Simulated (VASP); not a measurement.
Set up this calculation in VASP 6.6.1, as the native input.

* Task: single point
* Functional: PBE
* Potentials or basis: VASP PAW PBE potentials, release 64 (Ru_pv)
* Cutoff: 520 eV
* k mesh: 15 × 10 × 1
* Occupations: fermi-dirac, width 0.1 eV
* Spin: no spin polarisation
* Dipole correction: yes
* Further INCAR settings: ALGO = Normal; EDIFF = 1e-07; NBANDS = 51

The structure of Ru lies in POSCAR:

```
Ru
1.0
    2.7211623488      0.0000000000      0.0000000000
    0.0000000000      4.2959980363      0.0000000000
    0.0000000000      0.0000000000     21.4987000000
Ru
6
Direct
    0.7500000000      0.7500000000      0.3782574067
    0.2500000000      0.2500000000      0.4083088338
    0.2500000000      0.7500000000      0.4828233927
    0.7500000000      0.2500000000      0.5171766075
    0.7500000000      0.7500000000      0.5916911660
    0.2500000000      0.2500000000      0.6217425933
```

The input as run:

INCAR

```
PREC = Accurate ; ENCUT = 520
EDIFF = 1E-7 ; ISMEAR = -1
SIGMA = 0.1 ; LREAL = F
LASPH = T ; NELM = 80
ALGO = Normal ; ISIF = 2
LWAVE = F ; LCHARG = F
LDIPOL = T ; IDIPOL = 3
DIPOL = 0.5 0.5 0.500 ; GGA = PE
NBANDS = 51
```

KPOINTS

```
Automatic mesh
0
Gamma
  15 10 1
```

Potentials or basis: VASP PAW PBE potentials, release 64 (Ru_pv).

Command:

```sh
$ cat potpaw_PBE.64/Ru_pv/POTCAR > POTCAR
$ mpirun -np 1 vasp_std > vasp.out
```

It gave:

```
Largest force          : 0.008 eV/Å
Band gap on the k mesh : zero (bands 42 and 43 overlap by 1.26 eV)
```

Wall time 18 min on 1 thread of Intel Xeon 8481C (shared host), peak memory 0.56 GiB.
